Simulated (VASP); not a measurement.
# Ir in VASP: notebook

The runs below take Ir through relaxation of cell and atoms, single point, with r2SCAN.

Everything below comes from runs of VASP 6.6.1. Logs are shortened: lines on timing, memory, paths and dates and some standing lists are left out, and cuts for length are marked.

## 1. The cell of the first run

The structure is cubic, space group Fm-3m (No. 225). Conventional cell: a = 3.770 Å, b = 3.770 Å, c = 3.770 Å, α = 90.00°, β = 90.00°, γ = 90.00°. Ir (site symmetry m-3m) has 12 Ir at 2.67 Å within 3.5 Å.

## 2. Relaxation of cell and atoms, r2SCAN, target pressure 25 GPa, at which the enthalpy is minimised

The input, POSCAR:

```
Ir
1.0
    0.0000000000      1.8847533964      1.8847533964
    1.8847533964      0.0000000000      1.8847533964
    1.8847533964      1.8847533964      0.0000000000
Ir
1
Direct
    0.0000000000      0.0000000000      0.0000000000
```

The input, INCAR.step1:

```
SYSTEM = Ir
  ALGO = Normal
  EDIFF = 1E-4
  ENCUT = 600
  GGA = PE
  ISMEAR = 0
  LASPH = .TRUE.
  LCHARG = .FALSE.
  LREAL = .FALSE.
  LWAVE = .TRUE.
  NELM = 80
  PREC = Accurate
  SIGMA = 0.1
```

The input, INCAR.step2:

```
SYSTEM = Ir
  ALGO = Normal
  EDIFF = 1E-6
  EDIFFG = -0.008
  ENCUT = 600
  IBRION = 2
  ISIF = 3
  ISMEAR = 0
  ISTART = 1
  LASPH = .TRUE.
  LCHARG = .FALSE.
  LMIXTAU = .TRUE.
  LREAL = .FALSE.
  LWAVE = .FALSE.
  METAGGA = R2SCAN
  NELM = 80
  NSW = 70
  PREC = Accurate
  PSTRESS = 250.0
  SIGMA = 0.1
```

The input, KPOINTS:

```
k-points
0
G
  18 18 18
  0 0 0
```

Potentials or basis: VASP PAW PBE potentials, release 64 (Ir).

Started as:

```bash
cat potpaw_PBE.64/Ir/POTCAR > POTCAR
cp INCAR.step1 INCAR
mpirun -np 1 vasp_std > vasp.out
cp INCAR.step2 INCAR
mpirun -np 1 vasp_std > vasp.out
```

OUTCAR:

```text
SYSTEM = Ir
   EDIFF = 1E-6
   EDIFFG = -0.008
   ENCUT = 600
   IBRION = 2
   ISIF = 3
   ISMEAR = 0
   ISTART = 1
   LASPH = .TRUE.
   LREAL = .FALSE.
   METAGGA = R2SCAN
   NELM = 80
   NSW = 70
   PREC = Accurate
   PSTRESS = 250.0

 ion  position               nearest neighbor table
   1  0.000  0.000  0.000-

  LATTYP: Found a face centered cubic cell.
 ALAT       =     3.7695067928

  Lattice vectors:

 A1 = (   0.0000000000,   1.8847533964,   1.8847533964)
 A2 = (   1.8847533964,   0.0000000000,   1.8847533964)
 A3 = (   1.8847533964,   1.8847533964,   0.0000000000)

Analysis of symmetry for initial positions (statically):
=====================================================================
 Subroutine PRICEL returns:
 Original cell was already a primitive cell.

 Routine SETGRP: Setting up the symmetry group for a
 face centered cubic supercell.

 Subroutine GETGRP returns: Found 48 space group operations
 (whereof 48 operations were pure point group operations)
 out of a pool of 48 trial point group operations.

The static configuration has the point symmetry O_h .

Analysis of symmetry for dynamics (positions and initial velocities):
=====================================================================
 Subroutine PRICEL returns:
 Original cell was already a primitive cell.

 Routine SETGRP: Setting up the symmetry group for a
 face centered cubic supercell.

 Subroutine GETGRP returns: Found 48 space group operations
 (whereof 48 operations were pure point group operations)
 out of a pool of 48 trial point group operations.

The dynamic configuration has the point symmetry O_h .

 Subroutine INISYM returns: Found 48 space group operations
 (whereof 48 operations are pure point group operations),
 and found     1 'primitive' translations

----------------------------------------------------------------------------------------

                                     Primitive cell

  volume of cell :      13.3904

  direct lattice vectors                    reciprocal lattice vectors
     0.000000000  1.884753396  1.884753396    -0.265286695  0.265286695  0.265286695
     1.884753396  0.000000000  1.884753396     0.265286695 -0.265286695  0.265286695
     1.884753396  1.884753396  0.000000000     0.265286695  0.265286695 -0.265286695

  length of vectors
     2.665443815  2.665443815  2.665443815     0.459490035  0.459490035  0.459490035

  position of ions in fractional coordinates (direct lattice)
     0.000000000  0.000000000  0.000000000

  ion indices of the primitive-cell ions
   primitive index   ion index
                 1           1

----------------------------------------------------------------------------------------

 KPOINTS: k-points

Automatic generation of k-mesh.
 Grid dimensions read from file:
 generate k-points for:   18   18   18

 Generating k-lattice:

  Cartesian coordinates                     Fractional coordinates (reciprocal lattice)
    -0.014738150  0.014738150  0.014738150     0.055555556  0.000000000  0.000000000
     0.014738150 -0.014738150  0.014738150     0.000000000  0.055555556  0.000000000
     0.014738150  0.014738150 -0.014738150     0.000000000  0.000000000  0.055555556

  Length of vectors
     0.025527224  0.025527224  0.025527224

  Shift w.r.t. Gamma in fractional coordinates (k-lattice)
     0.000000000  0.000000000  0.000000000

 Subroutine IBZKPT returns following result:
 ===========================================

 Found    195 irreducible k-points:

 Following reciprocal coordinates:
            Coordinates               Weight
  0.000000  0.000000  0.000000      1.000000
  0.055556  0.000000  0.000000      8.000000
  0.111111  0.000000  0.000000      8.000000
  0.166667  0.000000  0.000000      8.000000
  0.222222  0.000000  0.000000      8.000000
  0.277778  0.000000  0.000000      8.000000
[... 16 lines left out ...]
 -0.277778  0.055556  0.000000     24.000000
 -0.222222  0.055556  0.000000     24.000000
 [... further k-points ...]
   k-points           NKPTS =    195   k-points in BZ     NKDIM =    195   number of bands    NBANDS=      8
   number of dos      NEDOS =    301   number of ions     NIONS =      1
   total plane-waves  NPLWV =  13824
   dimension x,y,z NGX =    24 NGY =   24 NGZ =   24
   dimension x,y,z NGXF=    48 NGYF=   48 NGZF=   48
   ions per type =               1
   NGX,Y,Z   is equivalent  to a cutoff of  14.97, 14.97, 14.97 a.u.
   NGXF,Y,Z  is equivalent  to a cutoff of  29.94, 29.94, 29.94 a.u.
 SYSTEM =  Ir
   PREC   = accura    normal or accurate (medium, high low for compatibility)
   ISTART =      1    job   : 0-new  1-cont  2-samecut
   ICHARG =      0    charge: 1-file 2-atom 10-const
   ISPIN  =      1    spin polarized calculation?
   LNONCOLLINEAR =      F non collinear calculations
   LSORBIT =      F    spin-orbit coupling
   LASPH  =      T    aspherical Exc in radial PAW
   ENCUT  =  600.0 eV  44.10 Ry    6.64 a.u.   5.32  5.32  5.32*2*pi/ulx,y,z
   NELM   =     80;   NELMIN=  2; NELMDL=  0     # of ELM steps
   EDIFF  = 0.1E-05   stopping-criterion for ELM
   LREAL  =      F    real-space projection
   EDIFFG = -.8E-02   stopping-criterion for IOM
   NSW    =     70    number of steps for IOM
   IBRION =      2    ionic relax: 0-MD 1-quasi-New 2-CG
   NFREE  =      1    steps in history (QN), initial steepest desc. (CG)
   ISIF   =      3    stress and relaxation
   ISYM   =      2    0-nonsym 1-usesym 2-fastsym
   POTIM  = 0.5000    time-step for ionic-motion
   TEBEG  =    0.0;   TEEND  =   0.0 temperature during run
   PSTRESS=  250.0 pullay stress
   NELECT =       9.0000    total number of electrons
   NUPDOWN=      -1.0000    fix difference up-down
   EMIN   =  10.00;   EMAX   =-10.00  energy-range for DOS
   EFERMI =   0.00;   METHOD = LEGACY
   ISMEAR =     0;   SIGMA  =   0.10  broadening in eV -4-tet -1-fermi 0-gaus
   EFERMI_NEDOS =   21; number of points for ismear=-14 and -15
   IALGO  =     38    algorithm
   IMIX   =      4    mixing-type and parameters
     AMIX     =   0.40;   BMIX     =  1.00
     AMIX_MAG =   1.60;   BMIX_MAG =  1.00
  volume/ion in A,a.u.               =      13.39        90.36
  Fermi-wavevector in a.u.,A,eV,Ry     =   1.434029  2.709921 27.979536  2.056438
  Thomas-Fermi vector in A             =   2.553482
   LORBIT       =      0    0 simple, 1 ext, 2 COOP (PROOUT), +10 PAW based schemes
   METAGGA = R2SCAN    functional components
   LHFCALC =     F    Hartree Fock is set to
   AEXX    =    0.0000 exact exchange contribution
   IVDW    =     0    specifies the selected vdW correction
   LEPSILON=     F    determine dielectric tensor
   LRPA    =     F    only Hartree local field effects (RPA)
 conjugate gradient relaxation of ions
 non-spin polarized calculation
 Gauss-broadening in eV      SIGMA  =   0.10
  energy-cutoff  :      600.00
  volume of cell :       13.39
 maximum number of plane-waves:       459
 NGX is ok and might be reduce to    24

--------------------------------------- Ionic step        1  -------------------------------------------

 number of electron       9.0000000 magnetization

 Free energy of the ion-electron system (eV)
  ---------------------------------------------------
  ext. energy  EPLUGINS =         0.00000000
  ---------------------------------------------------
  free energy    TOTEN  =       -52.29307524 eV

  energy without entropy =      -52.28870565  energy(sigma->0) =      -52.29089044

------------------------ aborting loop because EDIFF is reached ----------------------------------------

  FORCE on cell =-STRESS in cart. coord.  units (eV):
  Direction    XX          YY          ZZ          XY          YZ          ZX
  --------------------------------------------------------------------------------------
  -------------------------------------------------------------------------------------
  Total        2.4451647      2.4451647      2.4451647      0.0000000     -0.0000000      0.0000000
  in kB      292.5668337    292.5668337    292.5668337      0.0000000     -0.0000000      0.0000000
  external PRESSURE =      42.5668337 kB  Pullay stress =     250.0000000 kB
[... 59 lines left out ...]
  enthalpy is  TOTEN    =       -50.1679134198 eV   P V=        2.1988434025

--------------------------------------- Ionic step        3  -------------------------------------------

 number of electron       9.0000000 magnetization

 Free energy of the ion-electron system (eV)
  ---------------------------------------------------
  ext. energy  EPLUGINS =         0.00000000
  ---------------------------------------------------
  free energy    TOTEN  =       -52.31227243 eV

  energy without entropy =      -52.30782120  energy(sigma->0) =      -52.31004681

 E-fermi :  11.0617     XC(G=0): -15.6517

 val. band max:       11.0591289518   @ k =   0.5000   0.2222   0.1111
 cond. band min:      11.0709710880   @ k =  -0.3333   0.3333   0.0000
 fundamental gap:      0.0118421362
 Fermi energy:        11.0616957568

 k-point     1 :       0.0000    0.0000    0.0000
  band No.  band energies     occupation
      1      -1.0463      2.00000
      2       6.7108      2.00000
      3       6.7108      2.00000
      4       6.7108      2.00000
      5       9.6382      2.00000
      6       9.6382      2.00000
      7      25.9975      0.00000
      8      32.1553      0.00000
[... 243 lines left out ...]
 k-point    24 :      -0.2222    0.0556    0.0000
  band No.  band energies     occupation
      1       1.3471      2.00000
      2       5.9731      2.00000
      3       7.1945      2.00000
      4       7.2964      2.00000
      5       9.3292      2.00000
      6      10.2973      2.00000
      7      26.2094      0.00000
      8      29.0421      0.00000

 [... further k-points ...]

------------------------ aborting loop because EDIFF is reached ----------------------------------------

  FORCE on cell =-STRESS in cart. coord.  units (eV):
  Direction    XX          YY          ZZ          XY          YZ          ZX
  --------------------------------------------------------------------------------------
  -------------------------------------------------------------------------------------
  Total        2.1025956      2.1025956      2.1025956      0.0000000     -0.0000000      0.0000000
  in kB      249.4591641    249.4591641    249.4591641      0.0000000     -0.0000000      0.0000000
  external PRESSURE =      -0.5408359 kB  Pullay stress =     250.0000000 kB
[... 16 lines left out ...]
  FREE ENERGIE OF THE ION-ELECTRON SYSTEM (eV)
  ---------------------------------------------------
  free  energy   TOTEN  =       -52.3122724279 eV

  energy  without entropy=      -52.3078211976  energy(sigma->0) =      -52.31004681

  enthalpy is  TOTEN    =       -50.2051183425 eV   P V=        2.1071540854

 reached required accuracy - stopping structural energy minimisation
```

Wall time 3 min (1 thread of Intel Xeon Platinum 8375C at 2.90GHz (Ice Lake), shared host); peak memory 0.18 GiB.

What came out:

| Property | Result |
| --- | --- |
| Free energy | -52.3123 eV |
| Relaxed volume | 13.50 Å³/atom |
| Relaxed cell | a = 2.673 Å, b = 2.673 Å, c = 2.673 Å, α = 60.00°, β = 60.00°, γ = 60.00° |
| Space group after relaxing (to 0.1 Å) | Fm-3m (No. 225) |
| Energy change on relaxing (the run minimises the enthalpy) | -19.2 meV/atom |
| Ionic steps | 3 |
| Pressure after relaxing | 24.9 GPa |
| Band gap on the k mesh | zero (an odd number of electrons rules out a gap without spin polarisation) |

Step by step:
```tsv
step	energy change (eV)	largest force (eV/Å)	pressure (GPa)	volume (Å³)
1	0.0000	0.0000	29.26	13.39
2	-0.0737	0.0000	5.63	14.09
3	-0.0192	0.0000	24.95	13.50
```

Final structure:
```
CELL_PARAMETERS angstrom
0.00000 1.89007 1.89007
1.89007 0.00000 1.89007
1.89007 1.89007 0.00000
ATOMIC_POSITIONS crystal
Ir 0.00000 0.00000 0.00000
```

Levels at points of the mesh, in eV from the Fermi level:
| k point | band 1 | band 2 | band 3 | band 4 | band 5 | band 6 | band 7 | band 8 |
| --- | --- | --- | --- | --- | --- | --- | --- | --- |
| (0.00, 0.00, 0.00) | -12.11 | -4.35 | -4.35 | -4.35 | -1.42 | -1.42 | 14.94 | 21.09 |
| (0.50, 0.00, 0.00) | -8.99 | -4.52 | -4.52 | -0.88 | 0.97 | 0.97 | 8.12 | 14.57 |
| (0.50, 0.50, 0.00) | -8.85 | -8.23 | 0.88 | 1.66 | 1.66 | 1.74 | 11.70 | 12.52 |

Caveat: the cell is relaxed towards a set pressure, so the run minimises the enthalpy, not the energy; the PAW data sets were made with another functional, which shifts forces and pressure a little; spin-orbit coupling is left out, which moves the levels of the heavy elements.

## 3. Relaxation of cell and atoms, r2SCAN, target pressure 12 GPa, at which the enthalpy is minimised

This run uses another cell than the first one, of 13.78 Å³/atom.

The input, POSCAR:

```
Ir
1.0
    0.0000000000      1.9029397005      1.9029397005
    1.9029397005      0.0000000000      1.9029397005
    1.9029397005      1.9029397005      0.0000000000
Ir
1
Direct
    0.0000000000      0.0000000000      0.0000000000
```

The input, INCAR.step1:

```
ALGO = Normal
EDIFF = 1E-4
ENCUT = 600
GGA = PE
ISMEAR = 0
LASPH = True
LCHARG = False
LREAL = False
LWAVE = True
NELM = 80
PREC = Accurate
SIGMA = 0.1
```

The input, INCAR.step2:

```
ALGO = Normal
EDIFF = 1E-6
EDIFFG = -0.008
ENCUT = 600
IBRION = 2
ISIF = 3
ISMEAR = 0
ISTART = 1
LASPH = True
LCHARG = False
LMIXTAU = True
LREAL = False
LWAVE = False
METAGGA = R2SCAN
NELM = 80
NSW = 70
PREC = Accurate
PSTRESS = 120.0
SIGMA = 0.1
```

The input, KPOINTS:

```
k-points
0
Gamma
  18 18 18
```

Potentials or basis: VASP PAW PBE potentials, release 64 (Ir).

Started as:

```bash
cat potpaw_PBE.64/Ir/POTCAR > POTCAR
cp INCAR.step1 INCAR
mpirun -np 1 vasp_std > vasp.out
cp INCAR.step2 INCAR
mpirun -np 1 vasp_std > vasp.out
```

It took 3.2 min on 1 thread of Intel Xeon Platinum 8375C at 2.90GHz (Ice Lake), shared host; peak memory 0.18 GiB.

The run converged. Its results:

```
Free energy                                                : -52.3553 eV
Relaxed volume                                             : 13.88 Å³/atom
Relaxed cell                                               : a = 2.698 Å, b = 2.698 Å, c = 2.698 Å, α = 60.00°, β = 60.00°, γ = 60.00°
Space group after relaxing (to 0.1 Å)                      : Fm-3m (No. 225)
Energy change on relaxing (the run minimises the enthalpy) : -8.5 meV/atom
Ionic steps                                                : 3
Pressure after relaxing                                    : 12.0 GPa
Band gap on the k mesh                                     : zero (an odd number of electrons rules out a gap without spin polarisation)
```

Step by step:
| step | energy change (eV) | largest force (eV/Å) | pressure (GPa) | volume (Å³) |
| --- | --- | --- | --- | --- |
| 1 | 0.0000 | 0.0000 | 15.21 | 13.78 |
| 2 | -0.0233 | 0.0000 | -1.18 | 14.34 |
| 3 | -0.0085 | 0.0000 | 11.95 | 13.88 |

Final structure:
```yaml
crystal:
  lattice:
    - [0.00000, 1.90755, 1.90755]
    - [1.90755, 0.00000, 1.90755]
    - [1.90755, 1.90755, 0.00000]
  atoms:
    - { symbol: Ir, position: [0.00000, 0.00000, 0.00000] }
```

Levels at points of the mesh, in eV from the Fermi level:
| k point | band 1 | band 2 | band 3 | band 4 | band 5 | band 6 | band 7 | band 8 |
| --- | --- | --- | --- | --- | --- | --- | --- | --- |
| (0.00, 0.00, 0.00) | -11.79 | -4.17 | -4.17 | -4.17 | -1.37 | -1.37 | 15.01 | 20.99 |
| (0.50, 0.00, 0.00) | -8.68 | -4.33 | -4.33 | -0.80 | 0.92 | 0.92 | 7.82 | 14.64 |
| (0.50, 0.50, 0.00) | -8.49 | -7.90 | 0.83 | 1.58 | 1.58 | 1.73 | 11.30 | 12.38 |

Caveat: the cell is relaxed towards a set pressure, so the run minimises the enthalpy, not the energy; the PAW data sets were made with another functional, which shifts forces and pressure a little; spin-orbit coupling is left out, which moves the levels of the heavy elements.

## 4. Relaxation of cell and atoms, r2SCAN, target pressure 4 GPa, at which the enthalpy is minimised

This run uses another cell than the first one, of 14.05 Å³/atom.

The input, POSCAR:

```
Ir
1.0
    0.0000000000      1.9154314058      1.9154314058
    1.9154314058      0.0000000000      1.9154314058
    1.9154314058      1.9154314058      0.0000000000
Ir
1
Direct
    0.0000000000      0.0000000000      0.0000000000
```

INCAR.step1: that of step 3 with these lines changed.

```diff
@@ -9,3 +9,3 @@
 LWAVE = True
-NELM = 80
+NELM = 60
 PREC = Accurate
```

INCAR.step2: that of step 3 with these lines changed.

```diff
@@ -14,6 +14,6 @@
 METAGGA = R2SCAN
-NELM = 80
+NELM = 60
 NSW = 70
 PREC = Accurate
-PSTRESS = 120.0
+PSTRESS = 40.0
 SIGMA = 0.1
```

KPOINTS is that of step 3.

Started as:

```bash
cat potpaw_PBE.64/Ir/POTCAR > POTCAR
cp INCAR.step1 INCAR
mpirun -np 1 vasp_std > vasp.out
cp INCAR.step2 INCAR
mpirun -np 1 vasp_std > vasp.out
```

Run time: 2.9 min. Hardware: 1 thread of Intel Xeon Platinum 8375C at 2.90GHz (Ice Lake), shared host; peak memory 0.18 GiB.

Results (log left out):

* Free energy: -52.3685 eV
* Relaxed volume: 14.15 Å³/atom
* Relaxed cell: a = 2.715 Å, b = 2.715 Å, c = 2.715 Å, α = 60.00°, β = 60.00°, γ = 60.00°
* Space group after relaxing (to 0.1 Å): Fm-3m (No. 225)
* Energy change on relaxing (the run minimises the enthalpy): -3.1 meV/atom
* Ionic steps: 3
* Pressure after relaxing: 4.0 GPa
* Band gap on the k mesh: zero (an odd number of electrons rules out a gap without spin polarisation)

Step by step:
```csv
step,energy change (eV),largest force (eV/Å),pressure (GPa),volume (Å³)
1,0.0000,0.0000,6.71,14.05
2,0.0001,0.0000,-6.24,14.54
3,-0.0031,0.0000,3.97,14.15
```

Final structure:
```yaml
crystal:
  lattice:
    - [0.00000, 1.91973, 1.91973]
    - [1.91973, 0.00000, 1.91973]
    - [1.91973, 1.91973, 0.00000]
  atoms:
    - { symbol: Ir, position: [0.00000, 0.00000, 0.00000] }
```

Levels at points of the mesh, in eV from the Fermi level:
| k point | band 1 | band 2 | band 3 | band 4 | band 5 | band 6 | band 7 | band 8 |
| --- | --- | --- | --- | --- | --- | --- | --- | --- |
| (0.00, 0.00, 0.00) | -11.57 | -4.04 | -4.04 | -4.04 | -1.33 | -1.33 | 15.06 | 20.92 |
| (0.50, 0.00, 0.00) | -8.46 | -4.20 | -4.20 | -0.75 | 0.89 | 0.89 | 7.62 | 14.68 |
| (0.50, 0.50, 0.00) | -8.25 | -7.67 | 0.80 | 1.52 | 1.52 | 1.74 | 11.03 | 12.28 |

Caveat: the cell is relaxed towards a set pressure, so the run minimises the enthalpy, not the energy; the PAW data sets were made with another functional, which shifts forces and pressure a little; spin-orbit coupling is left out, which moves the levels of the heavy elements.

[end of part 1 of 2]
